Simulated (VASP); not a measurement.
# Be4Se (P-43m) in VASP: single point with PBE

Aim: the single point of Be4Se with PBE.

Everything below comes from runs of VASP 6.6.1. Logs are shortened: lines on timing, memory, paths and dates and some standing lists are left out, and cuts for length are marked.

## (1) The cell of the first run

Symmetry: P-43m, No. 215, cubic system. The conventional cell has a = 4.000 Å, b = 4.000 Å, c = 4.000 Å, α = 90.00°, β = 90.00°, γ = 90.00°. Within 3.0 Å of Be (site symmetry 3m) lie 1 Se at 2.14 Å and 9 Be at 2.16 to 2.91 Å. Se (site symmetry -43m) has 4 Be at 2.14 Å within 2.8 Å.

## (2) Single point, PBE

Input file POSCAR:

```
Be4Se
1.0
    3.9999277379      0.0000000000      0.0000000000
    0.0000000000      3.9999277379      0.0000000000
    0.0000000000      0.0000000000      3.9999277379
Be Se
4 1
Direct
    0.3086431998      0.3086431998      0.3086431998
    0.6913568002      0.6913568002      0.3086431998
    0.6913568002      0.3086431998      0.6913568002
    0.3086431998      0.6913568002      0.6913568002
    0.0000000000      0.0000000000      0.0000000000
```

Input file INCAR.step1:

```
PREC = Accurate ; ENCUT = 520
EDIFF = 1E-6 ; ISMEAR = 0
SIGMA = 0.1 ; LREAL = F
LASPH = T ; NELM = 120
ALGO = Normal ; ISIF = 2
LWAVE = F ; LCHARG = T
GGA = PE ; NBANDS = 15
GGA_COMPAT = F ; NEDOS = 2001
LORBIT = 11
```

Input file KPOINTS.step1:

```
Automatic mesh
0
Gamma
  10 10 10
```

Input file INCAR.step2:

```
PREC = Accurate ; ENCUT = 520
EDIFF = 1E-6 ; ISMEAR = -5
SIGMA = 0.1 ; LREAL = F
LASPH = T ; NELM = 120
ALGO = Normal ; ISIF = 2
LWAVE = F ; LCHARG = F
GGA = PE ; LORBIT = 10
NEDOS = 1001 ; ICHARG = 11
GGA_COMPAT = F
```

Input file KPOINTS.step2:

```
Automatic mesh
0
Gamma
  15 15 15
```

Potentials or basis: VASP PAW PBE potentials, release 64 (Be, Se).

The run is started by

```bash
cat potpaw_PBE.64/Be/POTCAR potpaw_PBE.64/Se/POTCAR > POTCAR
cp INCAR.step1 INCAR
cp KPOINTS.step1 KPOINTS
mpirun -np 1 vasp_std > vasp.out
cp INCAR.step2 INCAR
cp KPOINTS.step2 KPOINTS
mpirun -np 1 vasp_std > vasp.out
```

OUTCAR:

```text
PREC = Accurate
   ENCUT = 520
   EDIFF = 1E-6
   ISMEAR = -5
   LREAL = F
   LASPH = T
   NELM = 120
   ISIF = 2
   GGA = PE
   LORBIT = 10
   ICHARG = 11

 ion  position               nearest neighbor table
   1  0.309  0.309  0.309-   5 2.14   3 2.16   4 2.16   2 2.16
   2  0.691  0.691  0.309-   5 2.14   3 2.16   4 2.16   1 2.16
   3  0.691  0.309  0.691-   5 2.14   2 2.16   4 2.16   1 2.16
   4  0.309  0.691  0.691-   5 2.14   2 2.16   3 2.16   1 2.16
   5  0.000  0.000  0.000-   1 2.14   2 2.14   3 2.14   4 2.14

  LATTYP: Found a simple cubic cell.
 ALAT       =     3.9999277379

  Lattice vectors:

 A1 = (   3.9999277379,   0.0000000000,   0.0000000000)
 A2 = (   0.0000000000,   3.9999277379,   0.0000000000)
 A3 = (   0.0000000000,   0.0000000000,   3.9999277379)

Analysis of symmetry for initial positions (statically):
=====================================================================
 Subroutine PRICEL returns:
 Original cell was already a primitive cell.

 Routine SETGRP: Setting up the symmetry group for a
 simple cubic supercell.

 Subroutine GETGRP returns: Found 24 space group operations
 (whereof 24 operations were pure point group operations)
 out of a pool of 48 trial point group operations.

The static configuration has the point symmetry T_d .

Analysis of symmetry for dynamics (positions and initial velocities):
=====================================================================
 Subroutine PRICEL returns:
 Original cell was already a primitive cell.

 Routine SETGRP: Setting up the symmetry group for a
 simple cubic supercell.

 Subroutine GETGRP returns: Found 24 space group operations
 (whereof 24 operations were pure point group operations)
 out of a pool of 48 trial point group operations.

The dynamic configuration has the point symmetry T_d .

 Subroutine INISYM returns: Found 24 space group operations
 (whereof 24 operations are pure point group operations),
 and found     1 'primitive' translations

----------------------------------------------------------------------------------------

                                     Primitive cell

  volume of cell :      63.9965

  direct lattice vectors                    reciprocal lattice vectors
     3.999927738  0.000000000  0.000000000     0.250004516  0.000000000  0.000000000
     0.000000000  3.999927738  0.000000000     0.000000000  0.250004516  0.000000000
     0.000000000  0.000000000  3.999927738     0.000000000  0.000000000  0.250004516

  length of vectors
     3.999927738  3.999927738  3.999927738     0.250004516  0.250004516  0.250004516

  position of ions in fractional coordinates (direct lattice)
     0.308643200  0.308643200  0.308643200
     0.691356800  0.691356800  0.308643200
     0.691356800  0.308643200  0.691356800
     0.308643200  0.691356800  0.691356800
     0.000000000  0.000000000  0.000000000

  ion indices of the primitive-cell ions
   primitive index   ion index
                 1           1
                 2           2
                 3           3
                 4           4
                 5           5

----------------------------------------------------------------------------------------

 KPOINTS: Automatic mesh

Automatic generation of k-mesh.
 Grid dimensions read from file:
 generate k-points for:   15   15   15

 Generating k-lattice:

  Cartesian coordinates                     Fractional coordinates (reciprocal lattice)
     0.016666968  0.000000000  0.000000000     0.066666667  0.000000000  0.000000000
     0.000000000  0.016666968  0.000000000     0.000000000  0.066666667  0.000000000
     0.000000000  0.000000000  0.016666968     0.000000000  0.000000000  0.066666667

  Length of vectors
     0.016666968  0.016666968  0.016666968

  Shift w.r.t. Gamma in fractional coordinates (k-lattice)
     0.000000000  0.000000000  0.000000000

 TETIRR: Found   1667 inequivalent tetrahedra from    20250

 Subroutine IBZKPT returns following result:
 ===========================================

 Found    120 irreducible k-points:

 Following reciprocal coordinates:
            Coordinates               Weight
  0.000000  0.000000  0.000000      1.000000
  0.066667  0.000000  0.000000      6.000000
  0.133333  0.000000  0.000000      6.000000
  0.200000  0.000000  0.000000      6.000000
  0.266667  0.000000  0.000000      6.000000
  0.333333  0.000000  0.000000      6.000000
[... 16 lines left out ...]
  0.266667  0.200000  0.000000     24.000000
  0.333333  0.200000  0.000000     24.000000
 [... further k-points ...]
   k-points           NKPTS =    120   k-points in BZ     NKDIM =    120   number of bands    NBANDS=     11
   number of dos      NEDOS =   1001   number of ions     NIONS =      5
   total plane-waves  NPLWV =  27000
   dimension x,y,z NGX =    30 NGY =   30 NGZ =   30
   dimension x,y,z NGXF=    60 NGYF=   60 NGZF=   60
   ions per type =               4   1
   NGX,Y,Z   is equivalent  to a cutoff of  12.47, 12.47, 12.47 a.u.
   NGXF,Y,Z  is equivalent  to a cutoff of  24.94, 24.94, 24.94 a.u.
 SYSTEM =  unknown system
   PREC   = accura    normal or accurate (medium, high low for compatibility)
   ISTART =      0    job   : 0-new  1-cont  2-samecut
   ICHARG =     11    charge: 1-file 2-atom 10-const
   ISPIN  =      1    spin polarized calculation?
   LNONCOLLINEAR =      F non collinear calculations
   LSORBIT =      F    spin-orbit coupling
   LASPH  =      T    aspherical Exc in radial PAW
   ENCUT  =  520.0 eV  38.22 Ry    6.18 a.u.   7.44  7.44  7.44*2*pi/ulx,y,z
   NELM   =    120;   NELMIN=  2; NELMDL=  0     # of ELM steps
   EDIFF  = 0.1E-05   stopping-criterion for ELM
   LREAL  =      F    real-space projection
   EDIFFG = 0.1E-04   stopping-criterion for IOM
   NSW    =      0    number of steps for IOM
   IBRION =     -1    ionic relax: 0-MD 1-quasi-New 2-CG
   NFREE  =      0    steps in history (QN), initial steepest desc. (CG)
   ISIF   =      2    stress and relaxation
   ISYM   =      2    0-nonsym 1-usesym 2-fastsym
   POTIM  = 0.5000    time-step for ionic-motion
   TEBEG  =    0.0;   TEEND  =   0.0 temperature during run
   PSTRESS=    0.0 pullay stress
   NELECT =      14.0000    total number of electrons
   NUPDOWN=      -1.0000    fix difference up-down
   EMIN   =  10.00;   EMAX   =-10.00  energy-range for DOS
   EFERMI =   0.00;   METHOD = LEGACY
   ISMEAR =    -5;   SIGMA  =   0.10  broadening in eV -4-tet -1-fermi 0-gaus
   EFERMI_NEDOS =   21; number of points for ismear=-14 and -15
   IALGO  =     38    algorithm
   IMIX   =      4    mixing-type and parameters
     AMIX     =   0.40;   BMIX     =  1.00
     AMIX_MAG =   1.60;   BMIX_MAG =  1.00
  volume/ion in A,a.u.               =      12.80        86.37
  Fermi-wavevector in a.u.,A,eV,Ry     =   0.986428  1.864079 13.239014  0.973040
  Thomas-Fermi vector in A             =   2.117808
   LORBIT       =     10    0 simple, 1 ext, 2 COOP (PROOUT), +10 PAW based schemes
   GGA     = PE    functional components
   LHFCALC =     F    Hartree Fock is set to
   AEXX    =    0.0000 exact exchange contribution
   IVDW    =     0    specifies the selected vdW correction
   LEPSILON=     F    determine dielectric tensor
   LRPA    =     F    only Hartree local field effects (RPA)
 non-spin polarized calculation
 Fermi weights with tetrahedron method with Bloechl corrections
  energy-cutoff  :      520.00
  volume of cell :       64.00
 maximum number of plane-waves:      1753
 NGX is ok and might be reduce to    30

 number of electron      13.9999998 magnetization

 Free energy of the ion-electron system (eV)
  ---------------------------------------------------
  ext. energy  EPLUGINS =         0.00000000
  ---------------------------------------------------
  free energy    TOTEN  =       -16.58635882 eV

  energy without entropy =      -16.58635882  energy(sigma->0) =      -16.58635882

 E-fermi :   4.5069     XC(G=0):  -9.7529

 val. band max:        4.5282696751   @ k =   0.4000   0.0667   0.0667
 cond. band min:       4.5181670132   @ k =   0.4000   0.3333   0.2667
 fundamental gap:     -0.0101026618
 Fermi energy:         4.5069466052

 k-point     1 :       0.0000    0.0000    0.0000
  band No.  band energies     occupation
      1     -10.0781      2.00000
      2      -1.4831      2.00000
      3       0.5643      2.00000
      4       0.5643      2.00000
      5       0.5643      2.00000
      6       3.4768      2.00000
      7       3.4768      2.00000
      8       7.5415      0.00000
      9       7.5415      0.00000
     10       7.5415      0.00000
     11       7.5491      0.00000

 k-point     2 :       0.0667    0.0000    0.0000
  band No.  band energies     occupation
      1     -10.0644      2.00000
      2      -1.5435      2.00000
      3       0.4793      2.00000
      4       0.5771      2.00000
      5       0.5771      2.00000
      6       3.5153      2.00000
      7       3.6293      2.00000
      8       6.8998      0.00000
      9       7.4961      0.00000
     10       7.4961      0.00000
     11       8.3041      0.00000
[... 295 lines left out ...]
 k-point    24 :       0.3333    0.2000    0.0000
  band No.  band energies     occupation
      1      -9.7145      2.00000
      2      -2.5182      2.00000
      3      -0.7946      2.00000
      4       0.7194      2.00000
      5       1.1069      2.00000
      6       3.1996      2.00000
      7       4.5614      0.86532
      8       6.3406      0.00000
      9       7.0995      0.00000
     10       7.9381      0.00000
     11       9.2193      0.00000

 [... further k-points ...]

------------------------ aborting loop because EDIFF is reached ----------------------------------------

  FORCE on cell =-STRESS in cart. coord.  units (eV):
  Direction    XX          YY          ZZ          XY          YZ          ZX
  --------------------------------------------------------------------------------------
  -------------------------------------------------------------------------------------
  Total        0.0434821      0.0434821      0.0434821      0.0000000     -0.0000000      0.0000000
  in kB        1.0885916      1.0885916      1.0885916      0.0000000     -0.0000000      0.0000000
  external PRESSURE =       1.0885916 kB  Pullay stress =       0.0000000 kB

 VOLUME and BASIS-vectors are now :
 -----------------------------------------------------------------------------
  energy-cutoff  :      520.00
  volume of cell :       64.00
      direct lattice vectors                 reciprocal lattice vectors
     3.999927738  0.000000000  0.000000000     0.250004516  0.000000000  0.000000000
     0.000000000  3.999927738  0.000000000     0.000000000  0.250004516  0.000000000
     0.000000000  0.000000000  3.999927738     0.000000000  0.000000000  0.250004516

 POSITION                                       TOTAL-FORCE (eV/Angst)
 -----------------------------------------------------------------------------------
      1.23455      1.23455      1.23455        -0.002493     -0.002493     -0.002493
      2.76538      2.76538      1.23455         0.002493      0.002493     -0.002493
      2.76538      1.23455      2.76538         0.002493     -0.002493      0.002493
      1.23455      2.76538      2.76538        -0.002493      0.002493      0.002493
      0.00000      0.00000      0.00000         0.000000      0.000000     -0.000000
 -----------------------------------------------------------------------------------
    total drift:                                0.000000      0.000000      0.000000

  FREE ENERGIE OF THE ION-ELECTRON SYSTEM (eV)
  ---------------------------------------------------
  free  energy   TOTEN  =       -16.5863588183 eV

  energy  without entropy=      -16.5863588183  energy(sigma->0) =      -16.58635882

 total charge

# of ion       s       p       d       tot
------------------------------------------
    1        0.411   0.579   0.000   0.991
    2        0.411   0.579   0.000   0.991
    3        0.411   0.579   0.000   0.991
    4        0.411   0.579   0.000   0.991
    5        1.451   2.461   0.081   3.992
--------------------------------------------------
tot          3.097   4.777   0.081   7.954
```

It took 58 s on 1 thread of Intel Xeon (Emerald Rapids), shared host; peak memory 0.22 GiB.

Results:

| Item | Value |
| --- | --- |
| Valence electrons inside the program's atomic spheres | Be 0.99; Se 3.99 |
